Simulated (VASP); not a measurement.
Input of a VASP 6.6.1 run:

INCAR

```
SYSTEM = Sb2Se3
  PREC = Accurate
  ENCUT = 520
  EDIFF = 1E-6
  ISMEAR = 0
  SIGMA = 0.03
  LREAL = Auto
  LASPH = .TRUE.
  NELM = 60
  ALGO = Normal
  ISIF = 2
  LWAVE = .FALSE.
  LCHARG = .FALSE.
  GGA = PE
  IVDW = 12
  NBANDS = 72
```

KPOINTS

```
Automatic mesh
0
G
  3 9 3
  0 0 0
```

File POSCAR:

```
Sb2Se3
1.0
   11.6646359847      0.0000000000      0.0000000000
    0.0000000000      3.9900254645      0.0000000000
    0.0000000000      0.0000000000     11.3613137193
Sb Se
8 12
Direct
    0.0197492726      0.2500000000      0.3292671939
    0.9802507274      0.7500000000      0.6707328061
    0.4802507274      0.7500000000      0.8292671939
    0.5197492726      0.2500000000      0.1707328061
    0.1513405018      0.7500000000      0.0398093888
    0.8486594982      0.2500000000      0.9601906112
    0.3486594982      0.2500000000      0.5398093888
    0.6513405018      0.7500000000      0.4601906112
    0.0558619098      0.2500000000      0.8674849061
    0.9441380902      0.7500000000      0.1325150939
    0.4441380902      0.7500000000      0.3674849061
    0.5558619098      0.2500000000      0.6325150939
    0.1287323774      0.7500000000      0.4467568935
    0.8712676226      0.2500000000      0.5532431065
    0.3712676226      0.2500000000      0.9467568935
    0.6287323774      0.7500000000      0.0532431065
    0.2161172847      0.2500000000      0.1984281504
    0.7838827153      0.7500000000      0.8015718496
    0.2838827153      0.7500000000      0.6984281504
    0.7161172847      0.2500000000      0.3015718496
```

Potentials or basis: VASP PAW PBE potentials, release 64 (Sb, Se).

Launch:

```sh
$ cat potpaw_PBE.64/Sb/POTCAR potpaw_PBE.64/Se/POTCAR > POTCAR
$ mpirun -np 1 vasp_std > vasp.out
```

Task: Predict the dispersion energy per atom.

Result: -0.406 eV.

Task: Predict the pressure.

Result: 0.0 GPa.

Forces in eV/Å, atoms in the order of the input:
```
Sb  -0.023  0.000 -0.015
Sb   0.023  0.000  0.015
Sb   0.023  0.000 -0.015
Sb  -0.023  0.000  0.015
Sb   0.016  0.000 -0.026
Sb  -0.016  0.000  0.026
Sb  -0.016  0.000 -0.026
Sb   0.016  0.000  0.026
Se   0.012  0.000 -0.018
Se  -0.012  0.000  0.018
Se  -0.012  0.000 -0.018
Se   0.012  0.000  0.018
Se   0.017  0.000  0.016
Se  -0.017  0.000 -0.016
Se  -0.017  0.000  0.016
Se   0.017  0.000 -0.016
Se   0.013  0.000  0.010
Se  -0.013  0.000 -0.010
Se  -0.013  0.000  0.010
Se   0.013  0.000 -0.010
```

Time and hardware: the PBE+D3(BJ) single point behind this (20 atoms in its input) needed 8.6 min on one MPI rank of Intel Xeon 6975P-C (Granite Rapids). The host was shared with other jobs, which can slow a run.
